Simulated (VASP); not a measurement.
# WC (Immm) in VASP: single point with PBEsol

Aim: the single point of WC with PBEsol.

All numbers are computed with VASP 6.6.1; they aren't measurements. Logs are shortened: lines on timing, memory, paths and dates and some standing lists are left out, and cuts for length are marked.

## 1. The cell of the first run

The typed cell holds 2 atoms: a = 3.105 Å, b = 3.101 Å, c = 3.101 Å, α = 59.92°, β = 59.96°, γ = 59.96°.

## 2. Single point, PBEsol (strain +0.0025 x Voigt [0, 0, 0, 1, 0, 0])

The input, INCAR:

```
SYSTEM = WC
PREC = Accurate
ENCUT = 1300
EDIFF = 1E-6
ISMEAR = 0
SIGMA = 0.15
LREAL = .FALSE.
LASPH = .TRUE.
NELM = 120
ALGO = Normal
ISIF = 2
LWAVE = .FALSE.
LCHARG = .TRUE.
GGA = PS
LELF = .TRUE.
LVHAR = .TRUE.
NBANDS = 16
GGA_COMPAT = .FALSE.
```

The input, KPOINTS:

```
Automatic mesh
0
G
  18 18 18
  0 0 0
```

The input, POSCAR:

```
WC
1.0
    0.0000000000      2.1954248550      2.1954248550
    2.1926840000      0.0027408550      2.1926840000
    2.1926840000      2.1926840000      0.0027408550
W C
1 1
Direct
    0.0000000000      0.0000000000      0.0000000000
    0.5000000000      0.5000000000      0.5000000000
```

Potentials or basis: VASP PAW PBE potentials, release 64 (W_sv, C_h).

Run with:

```bash
$ cat potpaw_PBE.64/W_sv/POTCAR potpaw_PBE.64/C_h/POTCAR > POTCAR
$ mpirun -np 1 vasp_std > vasp.out
```

OUTCAR:

```text
SYSTEM = WC
   PREC = Accurate
   ENCUT = 1300
   EDIFF = 1E-6
   ISMEAR = 0
   LREAL = .FALSE.
   LASPH = .TRUE.
   NELM = 120
   ISIF = 2
   GGA = PS

 ion  position               nearest neighbor table
   1  0.000  0.000  0.000-   2 2.19   2 2.19   2 2.19   2 2.19   2 2.19   2 2.19
   2  0.500  0.500  0.500-   1 2.19   1 2.19   1 2.19   1 2.19   1 2.19   1 2.19

  LATTYP: Found a body centered orthorhombic cell.
 ALAT       =     3.0970472965
 B/A-ratio  =     1.0025031289
 C/A-ratio  =     1.4159835418

  Lattice vectors:

 A1 = (  -2.1926840000,   2.1926840000,   0.0027408550)
 A2 = (  -2.1926840000,  -2.1926840000,  -0.0027408550)
 A3 = (   2.1926840000,   0.0027408550,   2.1926840000)

Analysis of symmetry for initial positions (statically):
=====================================================================
 Subroutine PRICEL returns:
 Original cell was already a primitive cell.

 Routine SETGRP: Setting up the symmetry group for a
 body centered orthorhombic supercell.

 Subroutine GETGRP returns: Found  8 space group operations
 (whereof  8 operations were pure point group operations)
 out of a pool of  8 trial point group operations.

The static configuration has the point symmetry D_2h.

Analysis of symmetry for dynamics (positions and initial velocities):
=====================================================================
 Subroutine PRICEL returns:
 Original cell was already a primitive cell.

 Routine SETGRP: Setting up the symmetry group for a
 body centered orthorhombic supercell.

 Subroutine GETGRP returns: Found  8 space group operations
 (whereof  8 operations were pure point group operations)
 out of a pool of  8 trial point group operations.

The dynamic configuration has the point symmetry D_2h.

 Subroutine INISYM returns: Found  8 space group operations
 (whereof  8 operations are pure point group operations),
 and found     1 'primitive' translations

----------------------------------------------------------------------------------------

                                     Primitive cell

  volume of cell :      21.0842

  direct lattice vectors                    reciprocal lattice vectors
     0.000000000  2.195424855  2.195424855    -0.228031034  0.227746351  0.227746351
     2.192684000  0.002740855  2.192684000     0.228031034 -0.228316430  0.228316430
     2.192684000  2.192684000  0.002740855     0.228031034  0.228316430 -0.228316430

  length of vectors
     3.104799605  3.100924662  3.100924662     0.394632682  0.395290952  0.395290952

  position of ions in fractional coordinates (direct lattice)
     0.000000000  0.000000000  0.000000000
     0.500000000  0.500000000  0.500000000

  ion indices of the primitive-cell ions
   primitive index   ion index
                 1           1
                 2           2

----------------------------------------------------------------------------------------

 KPOINTS: Automatic mesh

Automatic generation of k-mesh.
 Grid dimensions read from file:
 generate k-points for:   18   18   18

 Generating k-lattice:

  Cartesian coordinates                     Fractional coordinates (reciprocal lattice)
    -0.012668391  0.012652575  0.012652575     0.055555556  0.000000000 -0.000000000
     0.012668391 -0.012684246  0.012684246     0.000000000  0.055555556 -0.000000000
     0.012668391  0.012684246 -0.012684246     0.000000000 -0.000000000  0.055555556

  Length of vectors
     0.021924038  0.021960608  0.021960608

  Shift w.r.t. Gamma in fractional coordinates (k-lattice)
     0.000000000  0.000000000  0.000000000

 Subroutine IBZKPT returns following result:
 ===========================================

 Found    865 irreducible k-points:

 Following reciprocal coordinates:
            Coordinates               Weight
  0.000000  0.000000  0.000000      1.000000
  0.055556  0.000000 -0.000000      4.000000
  0.111111  0.000000 -0.000000      4.000000
  0.166667  0.000000  0.000000      4.000000
  0.222222  0.000000  0.000000      4.000000
  0.277778 -0.000000 -0.000000      4.000000
[... 16 lines left out ...]
 -0.333333  0.055556  0.000000      8.000000
 -0.277778  0.055556  0.000000      8.000000
 [... further k-points ...]
   k-points           NKPTS =    865   k-points in BZ     NKDIM =    865   number of bands    NBANDS=     16
   number of dos      NEDOS =    301   number of ions     NIONS =      2
   total plane-waves  NPLWV =  51840
   dimension x,y,z NGX =    40 NGY =   36 NGZ =   36
   dimension x,y,z NGXF=    80 NGYF=   72 NGZF=   72
   ions per type =               1   1
   NGX,Y,Z   is equivalent  to a cutoff of  21.42, 19.30, 19.30 a.u.
   NGXF,Y,Z  is equivalent  to a cutoff of  42.84, 38.60, 38.60 a.u.
 SYSTEM =  WC
   PREC   = accura    normal or accurate (medium, high low for compatibility)
   ISTART =      0    job   : 0-new  1-cont  2-samecut
   ICHARG =      2    charge: 1-file 2-atom 10-const
   ISPIN  =      1    spin polarized calculation?
   LNONCOLLINEAR =      F non collinear calculations
   LSORBIT =      F    spin-orbit coupling
   LASPH  =      T    aspherical Exc in radial PAW
   ENCUT  = 1300.0 eV  95.55 Ry    9.77 a.u.   9.13  9.12  9.12*2*pi/ulx,y,z
   NELM   =    120;   NELMIN=  2; NELMDL= -5     # of ELM steps
   EDIFF  = 0.1E-05   stopping-criterion for ELM
   LREAL  =      F    real-space projection
   EDIFFG = 0.1E-04   stopping-criterion for IOM
   NSW    =      0    number of steps for IOM
   IBRION =     -1    ionic relax: 0-MD 1-quasi-New 2-CG
   NFREE  =      0    steps in history (QN), initial steepest desc. (CG)
   ISIF   =      2    stress and relaxation
   ISYM   =      2    0-nonsym 1-usesym 2-fastsym
   POTIM  = 0.5000    time-step for ionic-motion
   TEBEG  =    0.0;   TEEND  =   0.0 temperature during run
   PSTRESS=    0.0 pullay stress
   NELECT =      18.0000    total number of electrons
   NUPDOWN=      -1.0000    fix difference up-down
   EMIN   =  10.00;   EMAX   =-10.00  energy-range for DOS
   EFERMI =   0.00;   METHOD = LEGACY
   ISMEAR =     0;   SIGMA  =   0.15  broadening in eV -4-tet -1-fermi 0-gaus
   EFERMI_NEDOS =   21; number of points for ismear=-14 and -15
   IALGO  =     38    algorithm
   IMIX   =      4    mixing-type and parameters
     AMIX     =   0.40;   BMIX     =  1.00
     AMIX_MAG =   1.60;   BMIX_MAG =  1.00
  volume/ion in A,a.u.               =      10.54        71.14
  Fermi-wavevector in a.u.,A,eV,Ry     =   1.553030  2.934801 32.815922  2.411902
  Thomas-Fermi vector in A             =   2.657320
   LORBIT       =      0    0 simple, 1 ext, 2 COOP (PROOUT), +10 PAW based schemes
   GGA     = PS    functional components
   LHFCALC =     F    Hartree Fock is set to
   AEXX    =    0.0000 exact exchange contribution
   IVDW    =     0    specifies the selected vdW correction
   LEPSILON=     F    determine dielectric tensor
   LRPA    =     F    only Hartree local field effects (RPA)
 non-spin polarized calculation
 Gauss-broadening in eV      SIGMA  =   0.15
  energy-cutoff  :     1300.00
  volume of cell :       21.08
 maximum number of plane-waves:      2264
 NGX is ok and might be reduce to    40

 number of electron      18.0000000 magnetization

 Free energy of the ion-electron system (eV)
  ---------------------------------------------------
  ext. energy  EPLUGINS =         0.00000000
  ---------------------------------------------------
  free energy    TOTEN  =       -22.99710873 eV

  energy without entropy =      -22.98847930  energy(sigma->0) =      -22.99279402

 E-fermi :  12.5614     XC(G=0): -13.8805

 val. band max:       12.5594590084   @ k =   0.1111   0.1111   0.0000
 cond. band min:      12.5634020724   @ k =  -0.2778   0.2778  -0.0000
 fundamental gap:      0.0039430640
 Fermi energy:        12.5614120677

 k-point     1 :       0.0000    0.0000    0.0000
  band No.  band energies     occupation
      1     -62.7974      2.00000
      2     -26.7955      2.00000
      3     -26.7932      2.00000
      4     -26.7910      2.00000
      5      -3.2022      2.00000
      6       9.7982      2.00000
[... 8 lines left out ...]
     15      22.2071      0.00000
     16      35.8066      0.00000

 k-point     2 :       0.0556    0.0000   -0.0000
  band No.  band energies     occupation
      1     -62.7962      2.00000
      2     -26.8133      2.00000
      3     -26.7959      2.00000
      4     -26.7930      2.00000
      5      -3.1149      2.00000
      6       9.4781      2.00000
[... 8 lines left out ...]
     15      22.4138      0.00000
     16      34.6669      0.00000

 k-point     3 :       0.1111    0.0000   -0.0000
  band No.  band energies     occupation
      1     -62.7930      2.00000
      2     -26.8664      2.00000
      3     -26.8016      2.00000
      4     -26.7988      2.00000
      5      -2.8578      2.00000
      6       8.7347      2.00000
[... 8 lines left out ...]
     15      22.9922      0.00000
     16      32.7725      0.00000

 k-point     4 :       0.1667    0.0000    0.0000
  band No.  band energies     occupation
      1     -62.7881      2.00000
      2     -26.9469      2.00000
      3     -26.8102      2.00000
      4     -26.8075      2.00000
      5      -2.4447      2.00000
      6       7.8234      2.00000
[... 8 lines left out ...]
     15      23.7967      0.00000
     16      31.0181      0.00000
[... 324 lines left out ...]
 k-point    22 :      -0.3889    0.0556   -0.0000
  band No.  band energies     occupation
      1     -62.7630      2.00000
      2     -27.3308      2.00000
      3     -26.8700      2.00000
      4     -26.8503      2.00000
      5       0.5199      2.00000
      6       3.7524      2.00000
[... 8 lines left out ...]
     15      25.2503      0.00000
     16      25.5940      0.00000

 k-point    23 :      -0.3333    0.0556    0.0000
  band No.  band energies     occupation
      1     -62.7673      2.00000
      2     -27.2648      2.00000
      3     -26.8645      2.00000
      4     -26.8399      2.00000
      5      -0.2276      2.00000
      6       4.5961      2.00000
[... 8 lines left out ...]
     15      25.5129      0.00000
     16      26.2469      0.00000

 k-point    24 :      -0.2778    0.0556    0.0000
  band No.  band energies     occupation
      1     -62.7730      2.00000
      2     -27.1778      2.00000
      3     -26.8553      2.00000
      4     -26.8282      2.00000
      5      -0.9598      2.00000
      6       5.4995      2.00000
[... 8 lines left out ...]
     15      25.0990      0.00000
     16      27.4086      0.00000

 [... further k-points ...]
[... 5 lines left out ...]
  --------------------------------------------------------------------------------------
  -------------------------------------------------------------------------------------
  Total       -1.2106030     -1.2127212     -1.2127212      0.0000000     -0.0485323      0.0000000
  in kB      -91.9930177    -92.1539800    -92.1539800      0.0000000     -3.6879430      0.0000000
  external PRESSURE =     -92.1003259 kB  Pullay stress =       0.0000000 kB

 VOLUME and BASIS-vectors are now :
 -----------------------------------------------------------------------------
  energy-cutoff  :     1300.00
  volume of cell :       21.08
      direct lattice vectors                 reciprocal lattice vectors
     0.000000000  2.195424855  2.195424855    -0.228031034  0.227746351  0.227746351
     2.192684000  0.002740855  2.192684000     0.228031034 -0.228316430  0.228316430
     2.192684000  2.192684000  0.002740855     0.228031034  0.228316430 -0.228316430

 POSITION                                       TOTAL-FORCE (eV/Angst)
 -----------------------------------------------------------------------------------
      0.00000      0.00000      0.00000        -0.000000      0.000000      0.000000
      2.19268      2.19542      2.19542         0.000000     -0.000000     -0.000000
 -----------------------------------------------------------------------------------
    total drift:                                0.000000     -0.000000     -0.000000

  FREE ENERGIE OF THE ION-ELECTRON SYSTEM (eV)
  ---------------------------------------------------
  free  energy   TOTEN  =       -22.9971087272 eV

  energy  without entropy=      -22.9884793038  energy(sigma->0) =      -22.99279402
```

It took 13 min on 1 thread of AMD EPYC 9R14 (Zen 4), shared host; peak memory 1.1 GiB.

Results:

| Property | Result |
| --- | --- |
| Free energy | -22.9971 eV |
| Pressure | -9.2 GPa |
| Band gap on the k mesh | zero (bands 9 and 10 overlap by 3.16 eV) |

Stress tensor (GPa, compression positive):
```
-9.20  0.00  0.00
 0.00 -9.22 -0.37
 0.00 -0.37 -9.22
```

Caveat: the cell differs from its parent crystal (strain +0.0025 x Voigt [0, 0, 0, 1, 0, 0]); the cell stands under tension; the PAW data sets were made with another functional, which shifts forces and pressure a little; spin-orbit coupling is left out, which moves the levels of the heavy elements.
